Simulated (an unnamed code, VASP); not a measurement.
AlRu: VASP beside the unnamed code

Contents of POSCAR:

```
AlRu
1.0
    2.8420200000      0.0000000000      0.0000000000
    0.0000000000      2.8420200000      0.0000000000
    0.0000000000      0.0000000000      2.8420200000
Al Ru
1 1
Direct
    0.0000000000      0.0000000000      0.0000000000
    0.5000000000      0.5000000000      0.5000000000
```

Contents of INCAR.step1:

```
SYSTEM = AlRu
  PREC = Accurate
  ENCUT = 520
  ISMEAR = 0
  SIGMA = 0.15
  LREAL = .FALSE.
  LASPH = .TRUE.
  NELM = 80
  NBANDS = 16
  GGA = PE
  ALGO = Normal
  EDIFF = 1E-4
  LWAVE = .TRUE.
  LCHARG = .FALSE.
```

INCAR.step2

```
SYSTEM = AlRu
  PREC = Accurate
  ENCUT = 520
  EDIFF = 1E-6
  ISMEAR = 0
  SIGMA = 0.15
  LREAL = .FALSE.
  LASPH = .TRUE.
  NELM = 80
  ALGO = Normal
  ISIF = 2
  LWAVE = .FALSE.
  LCHARG = .FALSE.
  METAGGA = R2SCAN
  LMIXTAU = .TRUE.
  NBANDS = 16
  ISTART = 1
```

The input KPOINTS:

```
regular mesh
0
G
  16 16 16
  0 0 0
```

Input for the unnamed code:

```yaml
crystal:
  lattice:
    - [2.84202, 0.0, 0.0]
    - [0.0, 2.84202, 0.0]
    - [0.0, 0.0, 2.84202]
  atoms:
    - { symbol: Al, position: [0.0, 0.0, 0.0] }
    - { symbol: Ru, position: [0.5, 0.5, 0.5] }
basis:
  ecutwfc: 500
kpoints:
  mp_grid: { grid: [16, 16, 16] }
hamiltonian:
  xc: r2scan
scf:
  occupations: { method: gaussian, width: 0.15 }
output:
  forces: true
  stress: true
  eigenvalues: true
```

Change from the starting cell: strain -0.050 along x and y, -0.050 along z, atoms carried along.

Alike in both runs: task single point; functional r2SCAN; k mesh 16 × 16 × 16; occupations gaussian, width 0.15 eV; no spin polarisation.

|  | VASP | unnamed code |
| --- | --- | --- |
| version | VASP 6.6.1 | unnamed code |
| potentials or method | VASP PAW PBE potentials, release 64 (Al, Ru_pv) | scalar-relativistic, plane waves, PAW |
| plane-wave cutoff (eV) | 520 | 500 |
| valence electrons in the cell | 17 | 19 |

VASP gave:

- gap on the k mesh at the Fermi level (eV): none
- pressure (GPa): 44.3

Problem. What did the unnamed code give for the same quantities?

Solution. gap on the k mesh at the Fermi level (eV): none; pressure (GPa): 43.7.

VASP's potentials were made for PBE, not for r2SCAN. A gap of «none» marks a metal or a gap that the smearing closes. Both programs put the cell under a high pressure, so it lies far from rest at this level. The functional is the same, so the differences come from potentials, cutoffs and numerics. VASP's potentials hold 17 valence electrons a cell and the unnamed code's 19, so a difference there can come from the potentials and not from the codes.

Run times:

- unnamed code: 3.2 s of wall time on 1 thread of an Intel Xeon 6975P-C (Granite Rapids), started by `dft run input.yaml --threads 1 --pin off --max-ram 2560MiB --backend cpu --events-out ev --progress --plain --runs-dir out`.

Each run was timed once on a host shared with other jobs, which can slow it. A run may also have computed things that aren't shown. The unnamed code was a development build.
